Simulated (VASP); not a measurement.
# AgI (F-43m) in VASP: notebook

Runs on AgI. Level: r2SCAN. Tasks: elastic constants.

All numbers are computed with VASP 6.6.1; they aren't measurements. Logs are shortened: lines on timing, memory, paths and dates and some standing lists are left out, and cuts for length are marked.

## 1. The cell of the first run

It takes space group F-43m (No. 216, cubic). The conventional cell has a = 6.509 Å, b = 6.509 Å, c = 6.509 Å, α = 90.00°, β = 90.00°, γ = 90.00°. Within 3.7 Å of Ag (site symmetry -43m) lie 4 I at 2.82 Å. Within 3.7 Å of I (site symmetry -43m) lie 4 Ag at 2.82 Å.

## 2. Elastic constants, r2SCAN

INCAR

```
PREC = Accurate
ENCUT = 550
EDIFF = 1E-8
ISMEAR = 0
SIGMA = 0.01
LREAL = False
LASPH = True
NELM = 120
ALGO = Normal
ISIF = 3
LWAVE = False
LCHARG = True
METAGGA = R2SCAN
LMIXTAU = True
NBANDS = 16
IBRION = 6
NFREE = 2
POTIM = 0.015
NSW = 1
GGA_COMPAT = False
KPAR = 4
```

KPOINTS

```
Automatic mesh
0
Gamma
  8 8 8
```

POSCAR

```
AgI
1.0
    0.0000000000      3.2543009403      3.2543009403
    3.2543009403      0.0000000000      3.2543009403
    3.2543009403      3.2543009403      0.0000000000
Ag I
1 1
Direct
    0.0000000000      0.0000000000      0.0000000000
    0.7500000000      0.7500000000      0.7500000000
```

Potentials or basis: VASP PAW PBE potentials, release 64 (Ag, I).

Run with:

```console
$ cat potpaw_PBE.64/Ag/POTCAR potpaw_PBE.64/I/POTCAR > POTCAR
$ mpirun -np 4 vasp_std > vasp.out
```

OUTCAR:

```text
PREC = Accurate
   ENCUT = 550
   EDIFF = 1E-8
   ISMEAR = 0
   LREAL = False
   LASPH = True
   NELM = 120
   ISIF = 3
   METAGGA = R2SCAN
   IBRION = 6
   NFREE = 2
   POTIM = 0.015
   NSW = 1

 ion  position               nearest neighbor table
   1  0.000  0.000  0.000-   2 2.82   2 2.82   2 2.82   2 2.82
   2  0.750  0.750  0.750-   1 2.82   1 2.82   1 2.82   1 2.82

  LATTYP: Found a face centered cubic cell.
 ALAT       =     6.5086018806

  Lattice vectors:

 A1 = (   0.0000000000,   3.2543009403,   3.2543009403)
 A2 = (   3.2543009403,   0.0000000000,   3.2543009403)
 A3 = (   3.2543009403,   3.2543009403,   0.0000000000)

Analysis of symmetry for initial positions (statically):
=====================================================================
 Subroutine PRICEL returns:
 Original cell was already a primitive cell.

 Routine SETGRP: Setting up the symmetry group for a
 face centered cubic supercell.

 Subroutine GETGRP returns: Found 24 space group operations
 (whereof 24 operations were pure point group operations)
 out of a pool of 48 trial point group operations.

The static configuration has the point symmetry T_d .

Analysis of symmetry for dynamics (positions and initial velocities):
=====================================================================
 Subroutine PRICEL returns:
 Original cell was already a primitive cell.

 Routine SETGRP: Setting up the symmetry group for a
 face centered cubic supercell.

 Subroutine GETGRP returns: Found 24 space group operations
 (whereof 24 operations were pure point group operations)
 out of a pool of 48 trial point group operations.

The dynamic configuration has the point symmetry T_d .

 Subroutine INISYM returns: Found 24 space group operations
 (whereof 24 operations are pure point group operations),
 and found     1 'primitive' translations

[... 339 lines left out ...]
 fundamental gap:      1.7805561472
 Fermi energy:         2.8577081799

 k-point     1 :       0.0000    0.0000    0.0000
  band No.  band energies     occupation
      1     -10.3700      2.00000
      2      -1.5102      2.00000
      3      -1.4921      2.00000
      4      -1.4737      2.00000
      5      -0.2672      2.00000
      6      -0.2670      2.00000
[... 433 lines left out ...]
      3      -1.2921      2.00000
      4      -1.1088      2.00000
      5      -0.2991      2.00000
      6      -0.2207      2.00000
[... 8 lines left out ...]
     15      13.9510      0.00000
     16      14.6890      0.00000

 [... further k-points ...]
[... 5 lines left out ...]
  --------------------------------------------------------------------------------------
  -------------------------------------------------------------------------------------
  Total        0.3731658      0.3743941      0.3743941      0.0000000     -0.0661164      0.0000000
  in kB        8.6737973      8.7023487      8.7023487      0.0000000     -1.5367972      0.0000000
  external PRESSURE =       8.6928316 kB  Pullay stress =       0.0000000 kB
[... 17 lines left out ...]
  FREE ENERGIE OF THE ION-ELECTRON SYSTEM (eV)
  ---------------------------------------------------
  free  energy   TOTEN  =       -46.5201119594 eV

  energy  without entropy=      -46.5201119594  energy(sigma->0) =      -46.52011196

 INTERNAL STRAIN TENSORS FROM STRAINED CELLS
 ============================================

 INTERNAL STRAIN TENSOR FOR ION    1 for displacements in x,y,z  (eV/Angst):
          X           Y           Z          XY          YZ          ZX
  --------------------------------------------------------------------------------
  x    -0.00000     0.00000     0.00000     0.00000    -4.41020    -0.00000
  y    -0.00000     0.00000     0.00000     0.00000     0.00000    -4.41017
  z    -0.00000     0.00000    -0.00000    -4.41015     0.00000     0.00000

 INTERNAL STRAIN TENSORS FROM DISPLACED ATOMS
 ============================================

 INTERNAL STRAIN TENSOR FOR ION    1 for displacements in x,y,z  (eV/Angst):
          X           Y           Z          XY          YZ          ZX
  --------------------------------------------------------------------------------
  x    -0.00000     0.00000     0.00000     0.00000    -4.40456     0.00000
  y     0.00000     0.00000     0.00000     0.00000     0.00000    -4.40456
  z     0.00000     0.00000    -0.00000    -4.40456     0.00000     0.00000

 INTERNAL STRAIN TENSOR FOR ION    2 for displacements in x,y,z  (eV/Angst):
          X           Y           Z          XY          YZ          ZX
  --------------------------------------------------------------------------------
  x     0.00000     0.00000     0.00000     0.00000     4.40564     0.00000
  y    -0.00000     0.00000    -0.00000     0.00000     0.00000     4.40564
  z     0.00000     0.00000     0.00000     4.40564     0.00000     0.00000

 Eigenvectors and eigenvalues of the dynamical matrix
 ----------------------------------------------------

   1 f  =    3.096397 THz    19.455239 2PiTHz  103.284702 cm-1    12.805665 meV
             X         Y         Z           dx          dy          dz
      0.000000  0.000000  0.000000     0.000000    0.735319    0.000000
      4.881451  4.881451  4.881451     0.000000   -0.677721    0.000000
[... 21 lines left out ...]
   6 f/i=    0.000474 THz     0.002981 2PiTHz    0.015826 cm-1     0.001962 meV
             X         Y         Z           dx          dy          dz
      0.000000  0.000000  0.000000     0.000000    0.000000   -0.677721
      4.881451  4.881451  4.881451     0.000000    0.000000   -0.735319

--------------------------------------------------------------------------------------------------------

 ELASTIC MODULI CONTR FROM IONIC RELAXATION (kBar)
 Direction    XX          YY          ZZ          XY          YZ          ZX
 --------------------------------------------------------------------------------
 XX          -0.0000     -0.0000     -0.0000     -0.0000     -0.0000      0.0000
 YY          -0.0000     -0.0000     -0.0000     -0.0000     -0.0000      0.0000
 ZZ          -0.0000     -0.0000     -0.0000     -0.0000     -0.0000      0.0000
 XY          -0.0000     -0.0000     -0.0000   -197.1952      0.0000      0.0000
 YZ          -0.0000     -0.0000     -0.0000      0.0000   -197.1952      0.0000
 ZX           0.0000      0.0000      0.0000      0.0000      0.0000   -197.1952
 --------------------------------------------------------------------------------

 TOTAL ELASTIC MODULI (kBar)
 Direction    XX          YY          ZZ          XY          YZ          ZX
 --------------------------------------------------------------------------------
 XX         358.0584    315.7206    315.7206      0.0000      0.0000     -0.0000
 YY         315.7206    358.0584    315.7206     -0.0000      0.0000     -0.0000
 ZZ         315.7206    315.7206    358.0584      0.0000     -0.0000      0.0000
 XY           0.0000     -0.0000      0.0000     67.2320      0.0000      0.0000
 YZ           0.0000      0.0000     -0.0000      0.0000     67.2320      0.0000
 ZX          -0.0000     -0.0000      0.0000      0.0000      0.0000     67.2320
 --------------------------------------------------------------------------------
```

stdout:

```text
POSCAR found type information on POSCAR AgI
 POSCAR found :  2 types and       2 ions
 scaLAPACK will be used
 -----------------------------------------------------------------------------
|                                                                             |
|                                                                             |
|     You enforced a specific xc type in the INCAR file but a different       |
|     I HOPE YOU KNOW WHAT YOU ARE DOING!                                     |
[... 32 lines left out ...]
 Finite differences progress:
 bond charge predicted
 Finite differences progress:
 bond charge predicted
 Finite differences progress:
 bond charge predicted
 Finite differences progress:
 bond charge predicted
 Finite differences progress:
 bond charge predicted
 Finite differences progress:
 bond charge predicted
 Finite differences progress:
```

It took 15 min on 4 MPI ranks of Intel Xeon 6975P-C (Granite Rapids), shared host; peak memory 0.47 GiB.

Results:

```
Elastic constants C11, C12, C44                         : 37, 32, 7 GPa
Voigt bulk modulus                                      : 34 GPa
Highest phonon frequency at Γ, LO-TO splitting left out : 103 cm⁻¹
```

Phonon frequencies in cm⁻¹ (negative: imaginary):
```tsv
q point	frequencies
(0.000, 0.000, 0.000)	0 0 0 103 103 103
```

Elastic tensor in Voigt notation (GPa, in the Cartesian axes of the cell as first typed):
```
37 32 32  0  0  0
32 37 32  0  0  0
32 32 37  0  0  0
 0  0  0  7  0  0
 0  0  0  0  7  0
 0  0  0  0  0  7
```

Clamped-ion elastic tensor (GPa):
```
37 32 32  0  0  0
32 37 32  0  0  0
32 32 37  0  0  0
 0  0  0 26  0  0
 0  0  0  0 26  0
 0  0  0  0  0 26
```

On the elastic constants: the cell is under a pressure of 0.87 GPa, the mean of the first three numbers on the first "in kB" line of OUTCAR. That line isn't among those quoted here. With IBRION = 6, VASP's tables follow a convention in which the nine constants of the upper-left block (C11, C12, …, C33) lack the cell's pressure, while stability, moduli and sound speeds follow from the slopes of stress against strain, which include it. So 0.87 GPa was added to those nine, and the others, such as C44, are unchanged. That makes C11 37 GPa in place of 36, and the Voigt bulk modulus 34 GPa in place of 33. The table in the OUTCAR excerpt is as VASP printed it.

Caveat: the PAW data sets were made with another functional, which shifts forces and pressure a little; spin-orbit coupling is left out, which moves the levels of the heavy elements.

## 3. Elastic constants, r2SCAN

This run uses another cell than the first one, of 35.57 Å³/atom.

INCAR

```
SYSTEM = AgI
ALGO = Normal
EDIFF = 1E-8
ENCUT = 550
GGA_COMPAT = .False.
IBRION = 6
ISIF = 3
ISMEAR = 0
KPAR = 4
LASPH = .True.
LCHARG = .False.
LMIXTAU = .True.
LREAL = .False.
LWAVE = .False.
METAGGA = R2SCAN
NBANDS = 16
NELM = 120
NFREE = 2
NSW = 1
POTIM = 0.015
PREC = Accurate
SIGMA = 0.01
```

KPOINTS

```
k-points
0
Gamma
  8 8 8
  0 0 0
```

POSCAR

```
AgI
1.0
    0.0000000000      3.2886554208      3.2886554208
    3.2886554208      0.0000000000      3.2886554208
    3.2886554208      3.2886554208      0.0000000000
Ag I
1 1
Direct
    0.0000000000      0.0000000000      0.0000000000
    0.7500000000      0.7500000000      0.7500000000
```

Potentials or basis: VASP PAW PBE potentials, release 64 (Ag, I).

Run with:

```console
$ cat potpaw_PBE.64/Ag/POTCAR potpaw_PBE.64/I/POTCAR > POTCAR
$ mpirun -np 4 vasp_std > vasp.out
```

Run time: 15 min. Hardware: 4 MPI ranks of Intel Xeon 6975P-C (Granite Rapids), shared host; peak memory 0.49 GiB.

Results (log left out):

* Elastic constants C11, C12, C44: 32, 27, 8 GPa
* Voigt bulk modulus: 29 GPa
* Highest phonon frequency at Γ, LO-TO splitting left out: 95 cm⁻¹

Phonon frequencies in cm⁻¹ (negative: imaginary):
```tsv
q point	frequencies
(0.000, 0.000, 0.000)	0 0 0 95 95 95
```

Elastic tensor in Voigt notation (GPa, in the Cartesian axes of the cell as first typed):
```
32 27 27  0  0  0
27 32 27  0  0  0
27 27 32  0  0  0
 0  0  0  8  0  0
 0  0  0  0  8  0
 0  0  0  0  0  8
```

Clamped-ion elastic tensor (GPa):
```
32 27 27  0  0  0
27 32 27  0  0  0
27 27 32  0  0  0
 0  0  0 23  0  0
 0  0  0  0 23  0
 0  0  0  0  0 23
```

Caveat: the PAW data sets were made with another functional, which shifts forces and pressure a little; spin-orbit coupling is left out, which moves the levels of the heavy elements.
